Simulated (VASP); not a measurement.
# CuO (C2/c) in VASP: notebook

The runs below take CuO through single point, with revPBE, PBE.

Everything below comes from runs of VASP 6.6.1. Logs are shortened: lines on timing, memory, paths and dates and some standing lists are left out, and cuts for length are marked.

### Step 1. The cell of the first run

Symmetry: C2/c, No. 15, monoclinic system. The conventional cell has a = 4.620 Å, b = 3.376 Å, c = 5.059 Å, α = 90.00°, β = 99.54°, γ = 90.00°. Cu (site symmetry -1) has 4 O at 1.92 to 1.93 Å within 2.6 Å. Within 2.6 Å of O (site symmetry 2) lie 4 Cu at 1.92 to 1.93 Å and 2 O at 2.59 Å.

### Step 2. Single point, revPBE

Contents of INCAR:

```
ALGO = Normal ; EDIFF = 1E-6
ENCUT = 820 ; GGA = RE
GGA_COMPAT = False ; ISIF = 2
ISMEAR = -1 ; LASPH = True
LCHARG = False ; LREAL = False
LWAVE = False ; NBANDS = 33
NELM = 120 ; PREC = Accurate
SIGMA = 0.05
```

Contents of KPOINTS:

```
k-points
0
Gamma
  10 10 5
```

Contents of POSCAR:

```
CuO
1.0
    2.3101994985     -1.6881714891      0.0000000000
    2.3101994985      1.6881714891      0.0000000000
   -0.8385391614      0.0000000000      4.9895114286
Cu O
2 2
Direct
    0.5000000000      0.0000000000      0.5000000000
    0.0000000000      0.5000000000      0.0000000000
    0.4184000000      0.5816000000      0.7500000000
    0.5816000000      0.4184000000      0.2500000000
```

Potentials or basis: VASP PAW PBE potentials, release 64 (Cu_sv_GW, O).

On the command line:

```bash
> cat potpaw_PBE.64/Cu_sv_GW/POTCAR potpaw_PBE.64/O/POTCAR > POTCAR
> mpirun -np 1 vasp_std > vasp.out
```

OUTCAR:

```text
EDIFF = 1E-6
   ENCUT = 820
   GGA = RE
   ISIF = 2
   ISMEAR = -1
   LASPH = True
   LREAL = False
   NELM = 120
   PREC = Accurate

 ion  position               nearest neighbor table
   1  0.500  0.000  0.500-   3 1.92   4 1.92   4 1.93   3 1.93
   2  0.000  0.500  0.000-   4 1.92   3 1.92   4 1.93   3 1.93
   3  0.418  0.582  0.750-   2 1.92   1 1.92   2 1.93   1 1.93
   4  0.582  0.418  0.250-   1 1.92   2 1.92   2 1.93   1 1.93

  LATTYP: Found a base centered monoclinic cell.
 ALAT       =     4.6203989970
 B/A-ratio  =     0.7307470589
 C/A-ratio  =     1.0950317057
 COS(beta)  =    -0.1657361228

  Lattice vectors:

 A1 = (   2.3101994985,  -1.6881714891,   0.0000000000)
 A2 = (   2.3101994985,   1.6881714891,   0.0000000000)
 A3 = (  -0.8385391614,   0.0000000000,   4.9895114286)

Analysis of symmetry for initial positions (statically):
=====================================================================
 Subroutine PRICEL returns:
 Original cell was already a primitive cell.

 Routine SETGRP: Setting up the symmetry group for a
 base centered monoclinic supercell.

 Subroutine GETGRP returns: Found  4 space group operations
 (whereof  2 operations were pure point group operations)
 out of a pool of  4 trial point group operations.

The static configuration has the point symmetry S_2 .
 The point group associated with its full space group is C_2h.

Analysis of symmetry for dynamics (positions and initial velocities):
=====================================================================
 Subroutine PRICEL returns:
 Original cell was already a primitive cell.

 Routine SETGRP: Setting up the symmetry group for a
 base centered monoclinic supercell.

 Subroutine GETGRP returns: Found  4 space group operations
 (whereof  2 operations were pure point group operations)
 out of a pool of  4 trial point group operations.

The dynamic configuration has the point symmetry S_2 .
 The point group associated with its full space group is C_2h.

 Subroutine INISYM returns: Found  4 space group operations
 (whereof  2 operations are pure point group operations),
 and found     1 'primitive' translations

----------------------------------------------------------------------------------------

                                     Primitive cell

  volume of cell :      38.9183

  direct lattice vectors                    reciprocal lattice vectors
     2.310199498 -1.688171489  0.000000000     0.216431525 -0.296178441  0.036373563
     2.310199498  1.688171489  0.000000000     0.216431525  0.296178441  0.036373563
    -0.838539161  0.000000000  4.989511429     0.000000000  0.000000000  0.200420425

  length of vectors
     2.861283750  2.861283750  5.059483395     0.368628960  0.368628960  0.200420425

  position of ions in fractional coordinates (direct lattice)
     0.500000000  0.000000000  0.500000000
     0.000000000  0.500000000  0.000000000
     0.418400000  0.581600000  0.750000000
     0.581600000  0.418400000  0.250000000

  ion indices of the primitive-cell ions
   primitive index   ion index
                 1           1
                 2           2
                 3           3
                 4           4

----------------------------------------------------------------------------------------

 KPOINTS: k-points

Automatic generation of k-mesh.
 Grid dimensions read from file:
 generate k-points for:   10   10    5

 Generating k-lattice:

  Cartesian coordinates                     Fractional coordinates (reciprocal lattice)
     0.021643152 -0.029617844  0.003637356     0.100000000  0.000000000  0.000000000
     0.021643152  0.029617844  0.003637356     0.000000000  0.100000000  0.000000000
     0.000000000  0.000000000  0.040084085     0.000000000  0.000000000  0.200000000

  Length of vectors
     0.036862896  0.036862896  0.040084085

  Shift w.r.t. Gamma in fractional coordinates (k-lattice)
     0.000000000  0.000000000  0.000000000

 Subroutine IBZKPT returns following result:
 ===========================================

 Found    141 irreducible k-points:

 Following reciprocal coordinates:
            Coordinates               Weight
  0.000000  0.000000  0.000000      1.000000
  0.100000  0.000000  0.000000      4.000000
  0.200000  0.000000  0.000000      4.000000
  0.300000  0.000000  0.000000      4.000000
  0.400000  0.000000  0.000000      4.000000
  0.500000  0.000000  0.000000      2.000000
[... 16 lines left out ...]
  0.300000  0.300000  0.000000      2.000000
  0.400000  0.300000  0.000000      4.000000
 [... further k-points ...]
   k-points           NKPTS =    141   k-points in BZ     NKDIM =    141   number of bands    NBANDS=     33
   number of dos      NEDOS =    301   number of ions     NIONS =      4
   total plane-waves  NPLWV =  37632
   dimension x,y,z NGX =    28 NGY =   28 NGZ =   48
   dimension x,y,z NGXF=    56 NGYF=   56 NGZF=   96
   ions per type =               2   2
   NGX,Y,Z   is equivalent  to a cutoff of  16.27, 16.27, 15.77 a.u.
   NGXF,Y,Z  is equivalent  to a cutoff of  32.54, 32.54, 31.54 a.u.
 SYSTEM =  unknown system
   PREC   = accura    normal or accurate (medium, high low for compatibility)
   ISTART =      0    job   : 0-new  1-cont  2-samecut
   ICHARG =      2    charge: 1-file 2-atom 10-const
   ISPIN  =      1    spin polarized calculation?
   LNONCOLLINEAR =      F non collinear calculations
   LSORBIT =      F    spin-orbit coupling
   LASPH  =      T    aspherical Exc in radial PAW
   ENCUT  =  820.0 eV  60.27 Ry    7.76 a.u.   6.68  6.68 11.81*2*pi/ulx,y,z
   NELM   =    120;   NELMIN=  2; NELMDL= -5     # of ELM steps
   EDIFF  = 0.1E-05   stopping-criterion for ELM
   LREAL  =      F    real-space projection
   EDIFFG = 0.1E-04   stopping-criterion for IOM
   NSW    =      0    number of steps for IOM
   IBRION =     -1    ionic relax: 0-MD 1-quasi-New 2-CG
   NFREE  =      0    steps in history (QN), initial steepest desc. (CG)
   ISIF   =      2    stress and relaxation
   ISYM   =      2    0-nonsym 1-usesym 2-fastsym
   POTIM  = 0.5000    time-step for ionic-motion
   TEBEG  =    0.0;   TEEND  =   0.0 temperature during run
   PSTRESS=    0.0 pullay stress
   NELECT =      50.0000    total number of electrons
   NUPDOWN=      -1.0000    fix difference up-down
   EMIN   =  10.00;   EMAX   =-10.00  energy-range for DOS
   EFERMI =   0.00;   METHOD = LEGACY
   ISMEAR =    -1;   SIGMA  =   0.05  broadening in eV -4-tet -1-fermi 0-gaus
   EFERMI_NEDOS =   21; number of points for ismear=-14 and -15
   IALGO  =     38    algorithm
   IMIX   =      4    mixing-type and parameters
     AMIX     =   0.40;   BMIX     =  1.00
     AMIX_MAG =   1.60;   BMIX_MAG =  1.00
  volume/ion in A,a.u.               =       9.73        65.66
  Fermi-wavevector in a.u.,A,eV,Ry     =   1.779700  3.363145 43.094171  3.167332
  Thomas-Fermi vector in A             =   2.844640
   LORBIT       =      0    0 simple, 1 ext, 2 COOP (PROOUT), +10 PAW based schemes
   GGA     = RE    functional components
   LHFCALC =     F    Hartree Fock is set to
   AEXX    =    0.0000 exact exchange contribution
   IVDW    =     0    specifies the selected vdW correction
   LEPSILON=     F    determine dielectric tensor
   LRPA    =     F    only Hartree local field effects (RPA)
 non-spin polarized calculation
  energy-cutoff  :      820.00
  volume of cell :       38.92
 maximum number of plane-waves:      2091
   NGX = 13   NGY = 13   NGZ = 23

 number of electron      50.0000011 magnetization

 Free energy of the ion-electron system (eV)
  ---------------------------------------------------
  ext. energy  EPLUGINS =         0.00000000
  ---------------------------------------------------
  free energy    TOTEN  =       -18.04106034 eV

  energy without entropy =      -18.02230019  energy(sigma->0) =      -18.03168027

 E-fermi :   6.4512     XC(G=0): -12.3608

 val. band max:        6.4502648849   @ k =  -0.4000   0.2000   0.4000
 cond. band min:       6.4583623897   @ k =   0.5000   0.0000   0.0000
 fundamental gap:      0.0080975048
 Fermi energy:         6.4512263435

 k-point     1 :       0.0000    0.0000    0.0000
  band No.  band energies     occupation
      1    -106.4054      2.00000
      2    -106.4046      2.00000
      3     -63.8805      2.00000
      4     -63.8801      2.00000
      5     -63.8506      2.00000
      6     -63.8400      2.00000
[... 25 lines left out ...]
     32      23.0199      0.00000
     33      23.4568      0.00000

 k-point     2 :       0.1000    0.0000    0.0000
  band No.  band energies     occupation
      1    -106.4053      2.00000
      2    -106.4046      2.00000
      3     -63.8818      2.00000
      4     -63.8803      2.00000
      5     -63.8504      2.00000
      6     -63.8402      2.00000
[... 25 lines left out ...]
     32      22.6240      0.00000
     33      23.7485      0.00000

 k-point     3 :       0.2000    0.0000    0.0000
  band No.  band energies     occupation
      1    -106.4049      2.00000
      2    -106.4044      2.00000
      3     -63.8855      2.00000
      4     -63.8804      2.00000
      5     -63.8496      2.00000
      6     -63.8408      2.00000
[... 25 lines left out ...]
     32      21.7281      0.00000
     33      23.5547      0.00000

 k-point     4 :       0.3000    0.0000    0.0000
  band No.  band energies     occupation
      1    -106.4047      2.00000
      2    -106.4042      2.00000
      3     -63.8904      2.00000
      4     -63.8805      2.00000
      5     -63.8484      2.00000
      6     -63.8420      2.00000
[... 673 lines left out ...]
     32      20.5211      0.00000
     33      20.8424      0.00000

 k-point    23 :       0.3000    0.3000    0.0000
  band No.  band energies     occupation
      1    -106.4040      2.00000
      2    -106.4037      2.00000
      3     -63.8917      2.00000
      4     -63.8883      2.00000
      5     -63.8495      2.00000
      6     -63.8405      2.00000
[... 25 lines left out ...]
     32      21.3149      0.00000
     33      21.8555      0.00000

 k-point    24 :       0.4000    0.3000    0.0000
  band No.  band energies     occupation
      1    -106.4038      2.00000
      2    -106.4035      2.00000
      3     -63.8948      2.00000
      4     -63.8892      2.00000
      5     -63.8488      2.00000
      6     -63.8409      2.00000
[... 25 lines left out ...]
     32      20.1146      0.00000
     33      21.1128      0.00000

 [... further k-points ...]

------------------------ aborting loop because EDIFF is reached ----------------------------------------

  FORCE on cell =-STRESS in cart. coord.  units (eV):
  Direction    XX          YY          ZZ          XY          YZ          ZX
  --------------------------------------------------------------------------------------
  -------------------------------------------------------------------------------------
  Total        4.3241429      3.9314627      4.4847970      0.0000000      0.0000000     -0.6226659
  in kB      178.0149834    161.8492451    184.6287429      0.0000000      0.0000000    -25.6337175
  external PRESSURE =     174.8309905 kB  Pullay stress =       0.0000000 kB

 VOLUME and BASIS-vectors are now :
 -----------------------------------------------------------------------------
  energy-cutoff  :      820.00
  volume of cell :       38.92
      direct lattice vectors                 reciprocal lattice vectors
     2.310199498 -1.688171489  0.000000000     0.216431525 -0.296178441  0.036373563
     2.310199498  1.688171489  0.000000000     0.216431525  0.296178441  0.036373563
    -0.838539161  0.000000000  4.989511429     0.000000000  0.000000000  0.200420425

 POSITION                                       TOTAL-FORCE (eV/Angst)
 -----------------------------------------------------------------------------------
      0.73583     -0.84409      2.49476        -0.000000      0.000000      0.000000
      1.15510      0.84409      0.00000        -0.000000      0.000000      0.000000
      1.68130      0.27551      3.74213         0.000000     -0.067724      0.000000
      2.10056     -0.27551      1.24738         0.000000      0.067724      0.000000
 -----------------------------------------------------------------------------------
    total drift:                                0.000000      0.000000      0.000000

  FREE ENERGIE OF THE ION-ELECTRON SYSTEM (eV)
  ---------------------------------------------------
  free  energy   TOTEN  =       -18.0410603437 eV

  energy  without entropy=      -18.0223001885  energy(sigma->0) =      -18.03168027
```

Run time: 2.9 min. Hardware: 1 thread of Intel Xeon 6975P-C (Granite Rapids), shared host; peak memory 0.45 GiB.

What came out:

```
Free energy            : -18.0411 eV
Pressure               : 17.5 GPa
Largest force          : 0.068 eV/Å
Band gap on the k mesh : zero (bands 25 and 26 overlap by 0.59 eV)
```

Forces in eV/Å, atoms in the order of the input:
```
Cu   0.000  0.000  0.000
Cu   0.000  0.000  0.000
O    0.000 -0.068  0.000
O    0.000  0.068  0.000
```

Caveat: the cell stands under pressure; the PAW data sets were made with another functional, which shifts forces and pressure a little; semilocal functionals often make such compounds metallic where correlation or magnetic order opens a gap, which also shifts bond lengths. With open d or f shells a metallic result of revPBE can be an artefact of self-interaction; +U or a hybrid may open a gap.

[end of part 1 of 2]
